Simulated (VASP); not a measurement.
# ZnPtC6N6 (Fm-3m) in VASP: electric field gradients with PBE

Aim: the electric field gradients of ZnPtC6N6 with PBE.

Program: VASP 6.6.1. These are calculated values, not measurements. Logs are shortened: lines on timing, memory, paths and dates and some standing lists are left out, and cuts for length are marked.

## 1. The cell of the first run

The structure is cubic, space group Fm-3m (No. 225). Conventional cell: a = 10.510 Å, b = 10.510 Å, c = 10.510 Å, α = 90.00°, β = 90.00°, γ = 90.00°. Within 2.8 Å of Zn (site symmetry m-3m) lie 6 N at 2.13 Å. Pt (site symmetry m-3m) has 6 C at 2.03 Å within 2.7 Å. C (site symmetry 4mm) has 1 N at 1.09 Å within 1.5 Å. Within 1.5 Å of N (site symmetry 4mm) lie 1 C at 1.09 Å.

## 2. Electric field gradients, PBE

The input, INCAR:

```
SYSTEM = ZnPtC6N6
PREC = Accurate ; ENCUT = 520
EDIFF = 1E-8 ; ISMEAR = -1
SIGMA = 0.05 ; LREAL = .False.
LASPH = .True. ; NELM = 80
ALGO = Normal ; ISIF = 2
LWAVE = .False. ; LCHARG = .False.
GGA = PE ; LEFG = .True.
NBANDS = 51
```

The input, KPOINTS:

```
regular mesh
0
Gamma
  6 6 6
  0 0 0
```

The input, POSCAR:

```
ZnPtC6N6
1.0
    0.0000000000      5.2552000000      5.2552000000
    5.2552000000      0.0000000000      5.2552000000
    5.2552000000      5.2552000000      0.0000000000
Zn Pt C N
1 1 6 6
Direct
    0.5000000000      0.5000000000      0.5000000000
    0.0000000000      0.0000000000      0.0000000000
    0.1930000000      0.1930000000      0.8070000000
    0.8070000000      0.8070000000      0.1930000000
    0.8070000000      0.1930000000      0.1930000000
    0.1930000000      0.8070000000      0.8070000000
    0.1930000000      0.8070000000      0.1930000000
    0.8070000000      0.1930000000      0.8070000000
    0.2969000000      0.2969000000      0.7031000000
    0.7031000000      0.7031000000      0.2969000000
    0.7031000000      0.2969000000      0.2969000000
    0.2969000000      0.7031000000      0.7031000000
    0.2969000000      0.7031000000      0.2969000000
    0.7031000000      0.2969000000      0.7031000000
```

Potentials or basis: VASP PAW PBE potentials, release 64 (Zn, Pt, C, N).

Started as:

```sh
cat potpaw_PBE.64/Zn/POTCAR potpaw_PBE.64/Pt/POTCAR potpaw_PBE.64/C/POTCAR potpaw_PBE.64/N/POTCAR > POTCAR
mpirun -np 1 vasp_std > vasp.out
```

OUTCAR:

```text
SYSTEM = ZnPtC6N6
   PREC = Accurate
   ENCUT = 520
   EDIFF = 1E-8
   ISMEAR = -1
   LREAL = .False.
   LASPH = .True.
   NELM = 80
   ISIF = 2
   GGA = PE

 ion  position               nearest neighbor table
   1  0.500  0.500  0.500-   9 2.13  10 2.13  11 2.13  12 2.13  13 2.13  14 2.13
   2  0.000  0.000  0.000-   3 2.03   4 2.03   5 2.03   6 2.03   7 2.03   8 2.03
   3  0.193  0.193  0.807-   9 1.09   2 2.03
   4  0.807  0.807  0.193-  10 1.09   2 2.03
   5  0.807  0.193  0.193-  11 1.09   2 2.03
   6  0.193  0.807  0.807-  12 1.09   2 2.03
   7  0.193  0.807  0.193-  13 1.09   2 2.03
   8  0.807  0.193  0.807-  14 1.09   2 2.03
   9  0.297  0.297  0.703-   3 1.09   1 2.13
  10  0.703  0.703  0.297-   4 1.09   1 2.13
  11  0.703  0.297  0.297-   5 1.09   1 2.13
  12  0.297  0.703  0.703-   6 1.09   1 2.13
  13  0.297  0.703  0.297-   7 1.09   1 2.13
  14  0.703  0.297  0.703-   8 1.09   1 2.13

  LATTYP: Found a face centered cubic cell.
 ALAT       =    10.5104000000

  Lattice vectors:

 A1 = (   0.0000000000,   5.2552000000,   5.2552000000)
 A2 = (   5.2552000000,   0.0000000000,   5.2552000000)
 A3 = (   5.2552000000,   5.2552000000,   0.0000000000)

Analysis of symmetry for initial positions (statically):
=====================================================================
 Subroutine PRICEL returns:
 Original cell was already a primitive cell.

 Routine SETGRP: Setting up the symmetry group for a
 face centered cubic supercell.

 Subroutine GETGRP returns: Found 48 space group operations
 (whereof 48 operations were pure point group operations)
 out of a pool of 48 trial point group operations.

The static configuration has the point symmetry O_h .

Analysis of symmetry for dynamics (positions and initial velocities):
=====================================================================
 Subroutine PRICEL returns:
 Original cell was already a primitive cell.

 Routine SETGRP: Setting up the symmetry group for a
 face centered cubic supercell.

 Subroutine GETGRP returns: Found 48 space group operations
 (whereof 48 operations were pure point group operations)
 out of a pool of 48 trial point group operations.

The dynamic configuration has the point symmetry O_h .

 Subroutine INISYM returns: Found 48 space group operations
 (whereof 48 operations are pure point group operations),
 and found     1 'primitive' translations

----------------------------------------------------------------------------------------

                                     Primitive cell

  volume of cell :     290.2671

  direct lattice vectors                    reciprocal lattice vectors
     0.000000000  5.255200000  5.255200000    -0.095143858  0.095143858  0.095143858
     5.255200000  0.000000000  5.255200000     0.095143858 -0.095143858  0.095143858
     5.255200000  5.255200000  0.000000000     0.095143858  0.095143858 -0.095143858

  length of vectors
     7.431975113  7.431975113  7.431975113     0.164793995  0.164793995  0.164793995

  position of ions in fractional coordinates (direct lattice)
     0.500000000  0.500000000  0.500000000
     0.000000000  0.000000000  0.000000000
     0.193000000  0.193000000  0.807000000
     0.807000000  0.807000000  0.193000000
     0.807000000  0.193000000  0.193000000
     0.193000000  0.807000000  0.807000000
     0.193000000  0.807000000  0.193000000
     0.807000000  0.193000000  0.807000000
     0.296900000  0.296900000  0.703100000
     0.703100000  0.703100000  0.296900000
     0.703100000  0.296900000  0.296900000
     0.296900000  0.703100000  0.703100000
     0.296900000  0.703100000  0.296900000
     0.703100000  0.296900000  0.703100000

  ion indices of the primitive-cell ions
   primitive index   ion index
                 1           1
                 2           2
                 3           3
                 4           4
                 5           5
                 6           6
                 7           7
                 8           8
                 9           9
                10          10
                11          11
                12          12
                13          13
                14          14

[... 62 lines left out ...]
   EDIFF  = 0.1E-07   stopping-criterion for ELM
   LREAL  =      F    real-space projection
   EDIFFG = 0.1E-06   stopping-criterion for IOM
   NSW    =      0    number of steps for IOM
   IBRION =     -1    ionic relax: 0-MD 1-quasi-New 2-CG
   NFREE  =      0    steps in history (QN), initial steepest desc. (CG)
   ISIF   =      2    stress and relaxation
   ISYM   =      2    0-nonsym 1-usesym 2-fastsym
   POTIM  = 0.5000    time-step for ionic-motion
   TEBEG  =    0.0;   TEEND  =   0.0 temperature during run
   PSTRESS=    0.0 pullay stress
   NELECT =      76.0000    total number of electrons
   NUPDOWN=      -1.0000    fix difference up-down
   EMIN   =  10.00;   EMAX   =-10.00  energy-range for DOS
   EFERMI =   0.00;   METHOD = LEGACY
   ISMEAR =    -1;   SIGMA  =   0.05  broadening in eV -4-tet -1-fermi 0-gaus
   EFERMI_NEDOS =   21; number of points for ismear=-14 and -15
   IALGO  =     38    algorithm
   IMIX   =      4    mixing-type and parameters
     AMIX     =   0.40;   BMIX     =  1.00
     AMIX_MAG =   1.60;   BMIX_MAG =  1.00
  volume/ion in A,a.u.               =      20.73       139.92
  Fermi-wavevector in a.u.,A,eV,Ry     =   1.047322  1.979151 14.923997  1.096883
  Thomas-Fermi vector in A             =   2.182197
   LORBIT       =      0    0 simple, 1 ext, 2 COOP (PROOUT), +10 PAW based schemes
   GGA     = PE    functional components
   LHFCALC =     F    Hartree Fock is set to
   AEXX    =    0.0000 exact exchange contribution
   IVDW    =     0    specifies the selected vdW correction
   LEPSILON=     F    determine dielectric tensor
   LRPA    =     F    only Hartree local field effects (RPA)
 non-spin polarized calculation
  energy-cutoff  :      520.00
  volume of cell :      290.27
 maximum number of plane-waves:      7848
   NGX = 27   NGY = 27   NGZ = 27

 number of electron      76.0000000 magnetization

 Free energy of the ion-electron system (eV)
  ---------------------------------------------------
  ext. energy  EPLUGINS =         0.00000000
  ---------------------------------------------------
  free energy    TOTEN  =      -106.15106238 eV

  energy without entropy =     -106.15106238  energy(sigma->0) =     -106.15106238

 E-fermi :  -2.2423     XC(G=0):  -6.7703

 val. band max:       -3.3847063995   @ k =   0.5000   0.0000   0.0000
 cond. band min:       1.6926893124   @ k =   0.5000   0.5000   0.0000
 fundamental gap:      5.0773957118
 Fermi energy:        -2.2422769503

 k-point     1 :       0.0000    0.0000    0.0000
  band No.  band energies     occupation
      1     -19.7297      2.00000
      2     -19.5527      2.00000
      3     -19.5527      2.00000
      4     -19.5527      2.00000
      5     -19.5031      2.00000
      6     -19.5031      2.00000
[... 837 lines left out ...]
     49       4.4716      0.00000
     50       4.8227      0.00000
 [bands above 50 left out]

------------------------ aborting loop because EDIFF is reached ----------------------------------------

  FORCE on cell =-STRESS in cart. coord.  units (eV):
  Direction    XX          YY          ZZ          XY          YZ          ZX
  --------------------------------------------------------------------------------------
  -------------------------------------------------------------------------------------
  Total       22.4873664     22.4873664     22.4873664     -0.0000000      0.0000000      0.0000000
  in kB      124.1227637    124.1227637    124.1227637     -0.0000000      0.0000000      0.0000000
  external PRESSURE =     124.1227637 kB  Pullay stress =       0.0000000 kB

 VOLUME and BASIS-vectors are now :
 -----------------------------------------------------------------------------
  energy-cutoff  :      520.00
  volume of cell :      290.27
      direct lattice vectors                 reciprocal lattice vectors
     0.000000000  5.255200000  5.255200000    -0.095143858  0.095143858  0.095143858
     5.255200000  0.000000000  5.255200000     0.095143858 -0.095143858  0.095143858
     5.255200000  5.255200000  0.000000000     0.095143858  0.095143858 -0.095143858

 POSITION                                       TOTAL-FORCE (eV/Angst)
 -----------------------------------------------------------------------------------
      5.25520      5.25520      5.25520         0.000000     -0.000000      0.000000
      0.00000      0.00000      0.00000         0.000000     -0.000000      0.000000
      5.25520      5.25520      2.02851         0.000000     -0.000000    -10.765901
      5.25520      5.25520      8.48189         0.000000     -0.000000     10.765901
      2.02851      5.25520      5.25520       -10.765901     -0.000000      0.000000
      8.48189      5.25520      5.25520        10.765901     -0.000000      0.000000
      5.25520      2.02851      5.25520         0.000000    -10.765901      0.000000
      5.25520      8.48189      5.25520         0.000000     10.765901      0.000000
      5.25520      5.25520      3.12054         0.000000     -0.000000     10.396214
      5.25520      5.25520      7.38986         0.000000     -0.000000    -10.396214
      3.12054      5.25520      5.25520        10.396214     -0.000000      0.000000
      7.38986      5.25520      5.25520       -10.396214     -0.000000      0.000000
      5.25520      3.12054      5.25520         0.000000     10.396214      0.000000
      5.25520      7.38986      5.25520         0.000000    -10.396214      0.000000
 -----------------------------------------------------------------------------------
    total drift:                                0.000000      0.000000      0.000000

  FREE ENERGIE OF THE ION-ELECTRON SYSTEM (eV)
  ---------------------------------------------------
  free  energy   TOTEN  =      -106.1510623845 eV

  energy  without entropy=     -106.1510623843  energy(sigma->0) =     -106.15106238

 Electric field gradients (V/A^2)
---------------------------------------------------------------------
 ion       V_xx      V_yy      V_zz      V_xy      V_xz      V_yz
---------------------------------------------------------------------
   1      -0.000    -0.000    -0.000     0.004     0.004     0.004
   2      -0.000     0.000     0.000     0.000     0.000     0.000
   3      26.655    26.655   -53.310    -0.000     0.000     0.000
   4      26.655    26.655   -53.310    -0.000     0.000     0.000
   5     -53.310    26.655    26.655     0.000     0.000    -0.000
   6     -53.310    26.655    26.655     0.000     0.000    -0.000
   7      26.655   -53.310    26.655     0.000    -0.000     0.000
   8      26.655   -53.310    26.655     0.000    -0.000     0.000
   9      43.427    43.427   -86.854     0.000     0.001     0.001
  10      43.427    43.427   -86.854     0.000     0.001     0.001
  11     -86.854    43.427    43.427     0.001     0.001     0.000
  12     -86.854    43.427    43.427     0.001     0.001     0.000
  13      43.427   -86.854    43.427     0.001     0.000     0.001
  14      43.427   -86.854    43.427     0.001     0.000     0.001
---------------------------------------------------------------------

 Electric field gradients after diagonalization (V/A^2)
 (convention: |V_zz| > |V_xx| > |V_yy|)
----------------------------------------------------------------------
 ion       V_xx      V_yy      V_zz     asymmetry (V_yy - V_xx)/ V_zz
----------------------------------------------------------------------
   1      -0.004    -0.004     0.009       0.000
   2      -0.000    -0.000     0.000       0.000
   3      26.655    26.655   -53.310       0.000
   4      26.655    26.655   -53.310       0.000
   5      26.655    26.655   -53.310       0.000
   6      26.655    26.655   -53.310       0.000
   7      26.655    26.655   -53.310       0.000
   8      26.655    26.655   -53.310       0.000
   9      43.427    43.427   -86.854       0.000
  10      43.427    43.427   -86.854       0.000
  11      43.427    43.427   -86.854       0.000
  12      43.427    43.427   -86.854       0.000
  13      43.427    43.427   -86.854       0.000
  14      43.427    43.427   -86.854       0.000
----------------------------------------------------------------------

           NMR quadrupolar parameters

 Cq : quadrupolar parameter    Cq=e*Q*V_zz/h
 eta: asymmetry parameters     (V_yy - V_xx)/ V_zz
 Q  : nuclear electric quadrupole moment in mb (millibarn)
----------------------------------------------------------------------
 ion       Cq(MHz)       eta       Q (mb)
----------------------------------------------------------------------
   1       0.000       0.000       1.000
   2       0.000       0.000       1.000
   3      -0.129       0.000       1.000
   4      -0.129       0.000       1.000
   5      -0.129       0.000       1.000
   6      -0.129       0.000       1.000
   7      -0.129       0.000       1.000
   8      -0.129       0.000       1.000
   9      -0.210       0.000       1.000
  10      -0.210       0.000       1.000
  11      -0.210       0.000       1.000
  12      -0.210       0.000       1.000
  13      -0.210       0.000       1.000
  14      -0.210       0.000       1.000
----------------------------------------------------------------------
```

Run time: 3.5 min. Hardware: 1 thread of Intel Xeon 6975P-C (Granite Rapids), shared host; peak memory 0.57 GiB.

Results:

```
Free energy                             : -106.1511 eV
Pressure                                : 12.4 GPa
Largest force                           : 10.766 eV/Å
Band gap on the k mesh                  : 5.08 eV (least direct gap 5.20 eV)
Largest electric field gradient by atom : Zn +0.0; Pt -0.0; C -53.3; N -86.9 V/Å²
```

Forces in eV/Å, atoms in the order of the input:
```
Zn    0.000   0.000   0.000
Pt    0.000   0.000   0.000
C     0.000   0.000 -10.766
C     0.000   0.000  10.766
C   -10.766   0.000   0.000
C    10.766   0.000   0.000
C     0.000 -10.766   0.000
C     0.000  10.766   0.000
N     0.000   0.000  10.396
N     0.000   0.000 -10.396
N    10.396   0.000   0.000
N   -10.396   0.000   0.000
N     0.000  10.396   0.000
N     0.000 -10.396   0.000
```

Levels at points of the mesh, in eV from the valence-band top:
```tsv
k point	band 34	band 35	band 36	band 37	band 38	band 39	band 40	band 41	band 42	band 43
(0.00, 0.00, 0.00)	-1.10	-1.10	-1.10	-0.34	-0.34	5.29	5.29	6.81	6.81	6.81
(0.50, 0.00, 0.00)	-0.97	-0.97	-0.96	0.00	0.00	5.21	5.21	6.55	6.91	6.91
(0.50, 0.50, 0.00)	-1.11	-0.78	-0.78	-0.34	-0.24	5.08	5.34	6.71	7.02	7.11
```

Electric field gradients, principal values (V/Å²):
```csv
atom,least,middle,greatest (by size)
1 Zn,-0.004,-0.004,0.009
2 Pt,0.000,0.000,0.000
3 C,26.655,26.655,-53.310
4 C,26.655,26.655,-53.310
5 C,26.655,26.655,-53.310
6 C,26.655,26.655,-53.310
7 C,26.655,26.655,-53.310
8 C,26.655,26.655,-53.310
9 N,43.427,43.427,-86.854
10 N,43.427,43.427,-86.854
11 N,43.427,43.427,-86.854
12 N,43.427,43.427,-86.854
13 N,43.427,43.427,-86.854
14 N,43.427,43.427,-86.854
```

Caveat: the cell stands under pressure; without QUAD_EFG the Cq values of the log hold for a quadrupole moment of 1 mb, not for the nuclei; spin-orbit coupling is left out, which moves the levels of the heavy elements; forces of over 1 eV/Å act on the atoms, so gaps and moduli don't describe the material at rest. A k mesh can miss the band edges.
